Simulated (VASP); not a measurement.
# Pd in VASP: a series of runs

Runs on Pd. Level: PBE. Tasks: single point.

Everything below comes from runs of VASP 6.6.1. Logs are shortened: lines on timing, memory, paths and dates and some standing lists are left out, and cuts for length are marked.

### Step 1. The cell of the first run

The cell holds a sheet with vacuum, 2 atoms: a = 5.432 Å, b = 5.432 Å, c = 14.000 Å, α = 90.00°, β = 90.00°, γ = 120.00°.

### Step 2. Single point, PBE

The input, INCAR:

```
SYSTEM = Pd
PREC = Accurate
ENCUT = 400
EDIFF = 1E-6
ISMEAR = 0
SIGMA = 0.1
LREAL = .False.
LASPH = .True.
NELM = 120
ALGO = Normal
ISIF = 2
LWAVE = .False.
LCHARG = .True.
LDIPOL = .True.
IDIPOL = 3
DIPOL = 0.5 0.5 0.500
GGA = PE
LELF = .True.
LVHAR = .True.
LVACPOTAV = .True.
NBANDS = 17
GGA_COMPAT = .False.
NELMDL = -8
```

The input, KPOINTS:

```
Automatic mesh
0
Gamma
  6 6 1
  0 0 0
```

The input, POSCAR:

```
Pd
1.0
    4.7043649400     -2.7160658700      0.0000000000
    0.0000000000      5.4321317500      0.0000000000
    0.0000000000      0.0000000000     14.0000000000
Pd
2
Direct
    0.6666666700      0.3333333300      0.5000000000
    0.3333333300      0.6666666700      0.5000000000
```

Potentials or basis: VASP PAW PBE potentials, release 64 (Pd).

Run with:

```bash
$ cat potpaw_PBE.64/Pd/POTCAR > POTCAR
$ mpirun -np 1 vasp_std > vasp.out
```

OUTCAR:

```text
SYSTEM = Pd
   PREC = Accurate
   ENCUT = 400
   EDIFF = 1E-6
   ISMEAR = 0
   LREAL = .False.
   LASPH = .True.
   NELM = 120
   ISIF = 2
   GGA = PE
   NELMDL = -8

 ion  position               nearest neighbor table
   1  0.667  0.333  0.500-   2 3.14   2 3.14   2 3.14
   2  0.333  0.667  0.500-   1 3.14   1 3.14   1 3.14

  LATTYP: Found a hexagonal cell.
 ALAT       =     5.4321324817
 C/A-ratio  =     2.5772567306

  Lattice vectors:

 A1 = (   4.7043649400,  -2.7160658700,   0.0000000000)
 A2 = (   0.0000000000,   5.4321317500,   0.0000000000)
 A3 = (   0.0000000000,   0.0000000000,  14.0000000000)

Analysis of symmetry for initial positions (statically):
=====================================================================
 Subroutine PRICEL returns:
 Original cell was already a primitive cell.

 Routine SETGRP: Setting up the symmetry group for a
 hexagonal supercell.

 Subroutine GETGRP returns: Found 24 space group operations
 (whereof 24 operations were pure point group operations)
 out of a pool of 24 trial point group operations.

The static configuration has the point symmetry D_6h.

Analysis of symmetry for dynamics (positions and initial velocities):
=====================================================================
 Subroutine PRICEL returns:
 Original cell was already a primitive cell.

 Routine SETGRP: Setting up the symmetry group for a
 hexagonal supercell.

 Subroutine GETGRP returns: Found 24 space group operations
 (whereof 24 operations were pure point group operations)
 out of a pool of 24 trial point group operations.

The dynamic configuration has the point symmetry D_6h.

 Subroutine INISYM returns: Found 24 space group operations
 (whereof 24 operations are pure point group operations),
 and found     1 'primitive' translations

----------------------------------------------------------------------------------------

                                     Primitive cell

  volume of cell :     357.7662

  direct lattice vectors                    reciprocal lattice vectors
     4.704364940 -2.716065870  0.000000000     0.212568543  0.000000000  0.000000000
     0.000000000  5.432131750  0.000000000     0.106284271  0.184089791  0.000000000
     0.000000000  0.000000000 14.000000000     0.000000000  0.000000000  0.071428571

  length of vectors
[... 64 lines left out ...]
   EDIFF  = 0.1E-05   stopping-criterion for ELM
   LREAL  =      F    real-space projection
   EDIFFG = 0.1E-04   stopping-criterion for IOM
   NSW    =      0    number of steps for IOM
   IBRION =     -1    ionic relax: 0-MD 1-quasi-New 2-CG
   NFREE  =      0    steps in history (QN), initial steepest desc. (CG)
   ISIF   =      2    stress and relaxation
   ISYM   =      2    0-nonsym 1-usesym 2-fastsym
   POTIM  = 0.5000    time-step for ionic-motion
   TEBEG  =    0.0;   TEEND  =   0.0 temperature during run
   PSTRESS=    0.0 pullay stress
   NELECT =      20.0000    total number of electrons
   NUPDOWN=      -1.0000    fix difference up-down
   EMIN   =  10.00;   EMAX   =-10.00  energy-range for DOS
   EFERMI =   0.00;   METHOD = LEGACY
   ISMEAR =     0;   SIGMA  =   0.10  broadening in eV -4-tet -1-fermi 0-gaus
   EFERMI_NEDOS =   21; number of points for ismear=-14 and -15
   IALGO  =     38    algorithm
   IMIX   =      4    mixing-type and parameters
     AMIX     =   0.40;   BMIX     =  1.00
     AMIX_MAG =   1.60;   BMIX_MAG =  1.00
  volume/ion in A,a.u.               =     178.88      1207.16
  Fermi-wavevector in a.u.,A,eV,Ry     =   0.625967  1.182907  5.331241  0.391835
  Thomas-Fermi vector in A             =   1.687057
   LORBIT       =      0    0 simple, 1 ext, 2 COOP (PROOUT), +10 PAW based schemes
   GGA     = PE    functional components
   LHFCALC =     F    Hartree Fock is set to
   AEXX    =    0.0000 exact exchange contribution
   IVDW    =     0    specifies the selected vdW correction
   LEPSILON=     F    determine dielectric tensor
   LRPA    =     F    only Hartree local field effects (RPA)
 non-spin polarized calculation
 Gauss-broadening in eV      SIGMA  =   0.10
  energy-cutoff  :      400.00
  volume of cell :      357.77
 maximum number of plane-waves:      6509
 NGX is ok and might be reduce to    36
   NGX = 17   NGY = 17   NGZ = 45

 number of electron      20.0000018 magnetization

 dipolmoment           0.000000      0.000000      0.000000 electrons x Angstroem

 Free energy of the ion-electron system (eV)
  ---------------------------------------------------
  ext. energy  EPLUGINS =         0.00000000
  ---------------------------------------------------
  free energy    TOTEN  =        -5.17953894 eV

  energy without entropy =       -5.12366385  energy(sigma->0) =       -5.15160140

 E-fermi :  -3.9575     XC(G=0):  -2.4076

 val. band max:       -3.9613327221   @ k =   0.1667   0.1667   0.0000
 cond. band min:      -3.8482068392   @ k =   0.3333   0.3333   0.0000
 fundamental gap:      0.1131258829
 Fermi energy:        -3.9574918926

 k-point     1 :       0.0000    0.0000    0.0000
  band No.  band energies     occupation
      1      -5.4528      2.00000
      2      -4.8771      2.00000
      3      -4.8771      2.00000
      4      -4.6862      2.00000
      5      -4.6862      2.00000
      6      -4.6440      2.00000
[... 117 lines left out ...]
      4      -4.8220      2.00000
      5      -4.4602      2.00000
      6      -4.4602      2.00000
[... 9 lines left out ...]
     16       2.8291      0.00000
     17       3.2144      0.00000

------------------------ aborting loop because EDIFF is reached ----------------------------------------

  FORCE on cell =-STRESS in cart. coord.  units (eV):
  Direction    XX          YY          ZZ          XY          YZ          ZX
  --------------------------------------------------------------------------------------
  -------------------------------------------------------------------------------------
  Total       -4.6435272     -4.6435255     -0.1154216     -0.0000000      0.0000000      0.0000000
  in kB      -20.7950152    -20.7950077     -0.5168904     -0.0000000      0.0000000      0.0000000
  external PRESSURE =     -14.0356378 kB  Pullay stress =       0.0000000 kB

 VOLUME and BASIS-vectors are now :
 -----------------------------------------------------------------------------
  energy-cutoff  :      400.00
  volume of cell :      357.77
      direct lattice vectors                 reciprocal lattice vectors
     4.704364940 -2.716065870  0.000000000     0.212568543  0.000000000  0.000000000
     0.000000000  5.432131750  0.000000000     0.106284271  0.184089791  0.000000000
     0.000000000  0.000000000 14.000000000     0.000000000  0.000000000  0.071428571

 POSITION                                       TOTAL-FORCE (eV/Angst)
 -----------------------------------------------------------------------------------
      3.13624     -0.00000      7.00000         0.000000     -0.000000      0.000000
      1.56812      2.71607      7.00000        -0.000000      0.000000     -0.000000
 -----------------------------------------------------------------------------------
    total drift:                                0.000000     -0.000000      0.000000

  FREE ENERGIE OF THE ION-ELECTRON SYSTEM (eV)
  ---------------------------------------------------
  free  energy   TOTEN  =        -5.1795389444 eV

  energy  without entropy=       -5.1236638512  energy(sigma->0) =       -5.15160140

 vacuum level on the upper side and lower side of the slab         1.254         1.254
```

OSZICAR:

```text
N       E                     dE             d eps       ncg     rms          rms(c)
DAV:   1     0.117178947332E+03    0.11718E+03   -0.49451E+03   238   0.659E+02
DAV:   2     0.528411539798E+01   -0.11189E+03   -0.10104E+03   406   0.118E+02
DAV:   3    -0.530254545762E+01   -0.10587E+02   -0.10239E+02   253   0.484E+01
[... 14 lines left out ...]
DAV:  18    -0.517933433237E+01   -0.13738E-03   -0.21035E-05   266   0.218E-02    0.663E-03
DAV:  19    -0.517949261473E+01   -0.15828E-03   -0.17516E-05   252   0.182E-02    0.376E-03
DAV:  20    -0.517952989598E+01   -0.37281E-04   -0.25202E-06   220   0.681E-03    0.882E-04
DAV:  21    -0.517953817134E+01   -0.82754E-05   -0.66071E-07   210   0.291E-03    0.601E-04
DAV:  22    -0.517953894435E+01   -0.77301E-06   -0.12881E-07   204   0.136E-03
   1 F= -.51795389E+01 E0= -.51516014E+01  d E =-.558751E-01
```

Run time: 38 s. Hardware: 1 thread of Intel Xeon Platinum 8375C at 2.90GHz (Ice Lake), shared host; peak memory 0.34 GiB.

What came out:

- Free energy: -5.1795 eV
- Band gap on the k mesh: zero (bands 10 and 11 overlap by 0.23 eV)

### Step 3. Single point, PBE

The input, INCAR:

```
  PREC = Accurate
  ENCUT = 400
  EDIFF = 1E-6
  ISMEAR = 0
  SIGMA = 0.1
  LREAL = False
  LASPH = True
  NELM = 120
  ALGO = Normal
  ISIF = 2
  LWAVE = False
  LCHARG = False
  LDIPOL = True
  IDIPOL = 3
  DIPOL = 0.5 0.5 0.500
  GGA = PE
  NBANDS = 17
  GGA_COMPAT = False
  NELMDL = -8
```

The input, KPOINTS:

```
regular mesh
0
Gamma
  6 6 1
```

POSCAR is that of step 2.

Potentials or basis: VASP PAW PBE potentials, release 64 (Pd).

Run with:

```bash
$ cat potpaw_PBE.64/Pd/POTCAR > POTCAR
$ mpirun -np 1 vasp_std > vasp.out
```

OUTCAR:

```text
PREC = Accurate
   ENCUT = 400
   EDIFF = 1E-6
   ISMEAR = 0
   LREAL = False
   LASPH = True
   NELM = 120
   ISIF = 2
   GGA = PE
   NELMDL = -8

 ion  position               nearest neighbor table
   1  0.667  0.333  0.500-   2 3.14   2 3.14   2 3.14
   2  0.333  0.667  0.500-   1 3.14   1 3.14   1 3.14

  LATTYP: Found a hexagonal cell.
 ALAT       =     5.4321324817
 C/A-ratio  =     2.5772567306

  Lattice vectors:

 A1 = (   4.7043649400,  -2.7160658700,   0.0000000000)
 A2 = (   0.0000000000,   5.4321317500,   0.0000000000)
 A3 = (   0.0000000000,   0.0000000000,  14.0000000000)

Analysis of symmetry for initial positions (statically):
=====================================================================
 Subroutine PRICEL returns:
 Original cell was already a primitive cell.

 Routine SETGRP: Setting up the symmetry group for a
 hexagonal supercell.

 Subroutine GETGRP returns: Found 24 space group operations
 (whereof 24 operations were pure point group operations)
 out of a pool of 24 trial point group operations.

The static configuration has the point symmetry D_6h.

Analysis of symmetry for dynamics (positions and initial velocities):
=====================================================================
 Subroutine PRICEL returns:
 Original cell was already a primitive cell.

 Routine SETGRP: Setting up the symmetry group for a
 hexagonal supercell.

 Subroutine GETGRP returns: Found 24 space group operations
 (whereof 24 operations were pure point group operations)
 out of a pool of 24 trial point group operations.

The dynamic configuration has the point symmetry D_6h.

 Subroutine INISYM returns: Found 24 space group operations
 (whereof 24 operations are pure point group operations),
 and found     1 'primitive' translations

----------------------------------------------------------------------------------------

                                     Primitive cell

  volume of cell :     357.7662

[... 95 lines left out ...]
   GGA     = PE    functional components
   LHFCALC =     F    Hartree Fock is set to
   AEXX    =    0.0000 exact exchange contribution
   IVDW    =     0    specifies the selected vdW correction
   LEPSILON=     F    determine dielectric tensor
   LRPA    =     F    only Hartree local field effects (RPA)
 non-spin polarized calculation
 Gauss-broadening in eV      SIGMA  =   0.10
  energy-cutoff  :      400.00
  volume of cell :      357.77
 maximum number of plane-waves:      6509
 NGX is ok and might be reduce to    36
   NGX = 17   NGY = 17   NGZ = 45

 number of electron      20.0000018 magnetization

 dipolmoment           0.000000      0.000000      0.000000 electrons x Angstroem

 Free energy of the ion-electron system (eV)
  ---------------------------------------------------
  ext. energy  EPLUGINS =         0.00000000
  ---------------------------------------------------
  free energy    TOTEN  =        -5.17953894 eV

  energy without entropy =       -5.12366385  energy(sigma->0) =       -5.15160140

 E-fermi :  -3.9575     XC(G=0):  -2.4076

 val. band max:       -3.9613327221   @ k =   0.1667   0.1667   0.0000
 cond. band min:      -3.8482068392   @ k =   0.3333   0.3333   0.0000
 fundamental gap:      0.1131258829
 Fermi energy:        -3.9574918926

 k-point     1 :       0.0000    0.0000    0.0000
  band No.  band energies     occupation
      1      -5.4528      2.00000
      2      -4.8771      2.00000
      3      -4.8771      2.00000
      4      -4.6862      2.00000
      5      -4.6862      2.00000
      6      -4.6440      2.00000
[... 117 lines left out ...]
      4      -4.8220      2.00000
      5      -4.4602      2.00000
      6      -4.4602      2.00000
[... 9 lines left out ...]
     16       2.8291      0.00000
     17       3.2144      0.00000

------------------------ aborting loop because EDIFF is reached ----------------------------------------

 vacuum level on the upper side and lower side of the slab       (xc-potential included)        -0.109        -0.109

  FORCE on cell =-STRESS in cart. coord.  units (eV):
  Direction    XX          YY          ZZ          XY          YZ          ZX
  --------------------------------------------------------------------------------------
  -------------------------------------------------------------------------------------
  Total       -4.6435272     -4.6435255     -0.1154216     -0.0000000      0.0000000      0.0000000
  in kB      -20.7950152    -20.7950077     -0.5168904     -0.0000000      0.0000000      0.0000000
  external PRESSURE =     -14.0356378 kB  Pullay stress =       0.0000000 kB

 VOLUME and BASIS-vectors are now :
 -----------------------------------------------------------------------------
  energy-cutoff  :      400.00
  volume of cell :      357.77
      direct lattice vectors                 reciprocal lattice vectors
     4.704364940 -2.716065870  0.000000000     0.212568543  0.000000000  0.000000000
     0.000000000  5.432131750  0.000000000     0.106284271  0.184089791  0.000000000
     0.000000000  0.000000000 14.000000000     0.000000000  0.000000000  0.071428571

 POSITION                                       TOTAL-FORCE (eV/Angst)
 -----------------------------------------------------------------------------------
      3.13624     -0.00000      7.00000         0.000000     -0.000000      0.000000
      1.56812      2.71607      7.00000        -0.000000      0.000000     -0.000000
 -----------------------------------------------------------------------------------
    total drift:                                0.000000     -0.000000      0.000000

  FREE ENERGIE OF THE ION-ELECTRON SYSTEM (eV)
  ---------------------------------------------------
  free  energy   TOTEN  =        -5.1795389444 eV

  energy  without entropy=       -5.1236638512  energy(sigma->0) =       -5.15160140

 vacuum level on the upper side and lower side of the slab         1.160         1.160
```

OSZICAR:

```text
N       E                     dE             d eps       ncg     rms          rms(c)
DAV:   1     0.117178947332E+03    0.11718E+03   -0.49451E+03   238   0.659E+02
DAV:   2     0.528411539798E+01   -0.11189E+03   -0.10104E+03   406   0.118E+02
DAV:   3    -0.530254545762E+01   -0.10587E+02   -0.10239E+02   253   0.484E+01
[... 14 lines left out ...]
DAV:  18    -0.517933433237E+01   -0.13738E-03   -0.21035E-05   266   0.218E-02    0.663E-03
DAV:  19    -0.517949261473E+01   -0.15828E-03   -0.17516E-05   252   0.182E-02    0.376E-03
DAV:  20    -0.517952989598E+01   -0.37281E-04   -0.25202E-06   220   0.681E-03    0.882E-04
DAV:  21    -0.517953817134E+01   -0.82754E-05   -0.66071E-07   210   0.291E-03    0.601E-04
DAV:  22    -0.517953894435E+01   -0.77301E-06   -0.12881E-07   204   0.136E-03
   1 F= -.51795389E+01 E0= -.51516014E+01  d E =-.558751E-01
```

It took 34 s on 1 thread of Intel Xeon Platinum 8375C at 2.90GHz (Ice Lake), shared host; peak memory 0.34 GiB.

What came out:

| Property | Result |
| --- | --- |
| Free energy | -5.1795 eV |
| Band gap on the k mesh | zero (bands 10 and 11 overlap by 0.23 eV) |

The gap in the log of VASP goes by the Fermi energy; the results here count the filled bands.